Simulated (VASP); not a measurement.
Set up this calculation in VASP 6.6.1, as the native input.

- Task: single point
- Functional: PBEsol
- Potentials or basis: VASP PAW PBE potentials, release 64 (Bi_d, Se)
- Cutoff: 520 eV
- k mesh: 6 × 6 × 6
- Occupations: gaussian, width 0.01 eV
- Spin: no spin polarisation
- Dipole correction: no
- Further INCAR settings: ALGO = Normal; EDIFF = 1e-06; NBANDS = 32

The structure of Bi2Se3 lies in POSCAR:

```
Bi2Se3
1.0
    2.0715000000      1.1959810000      9.5453330000
   -2.0715000000      1.1959810000      9.5453330000
    0.0000000000     -2.3919620000      9.5453330000
Bi Se
2 3
Direct
    0.4008000000      0.4008000000      0.4008000000
    0.5992000000      0.5992000000      0.5992000000
    0.0000000000      0.0000000000      0.0000000000
    0.2117000000      0.2117000000      0.2117000000
    0.7883000000      0.7883000000      0.7883000000
```

One way to write it, as run:

INCAR

```
SYSTEM = Bi2Se3
ALGO = Normal
EDIFF = 1E-6
ENCUT = 520
GGA = PS
ISIF = 2
ISMEAR = 0
LASPH = .TRUE.
LCHARG = .TRUE.
LELF = .TRUE.
LREAL = .FALSE.
LVHAR = .TRUE.
LWAVE = .FALSE.
NBANDS = 32
NELM = 100
PREC = Accurate
SIGMA = 0.01
```

KPOINTS

```
k-points
0
G
  6 6 6
  0 0 0
```

Potentials or basis: VASP PAW PBE potentials, release 64 (Bi_d, Se).

The run is started by

```bash
$ cat potpaw_PBE.64/Bi_d/POTCAR potpaw_PBE.64/Se/POTCAR > POTCAR
$ mpirun -np 1 vasp_std > vasp.out
```

Results of the run:

| Quantity | Value |
| --- | --- |
| Pressure | -0.3 GPa |
| Largest force | 0.191 eV/Å |
| Band gap on the k mesh | 0.14 eV |

Caveat: the PAW data sets were made with another functional, which shifts forces and pressure a little; spin-orbit coupling is left out, which moves the levels of the heavy elements.

Run time: 29 min on 1 thread of Intel Xeon 8259CL (shared host), peak memory 0.95 GiB.
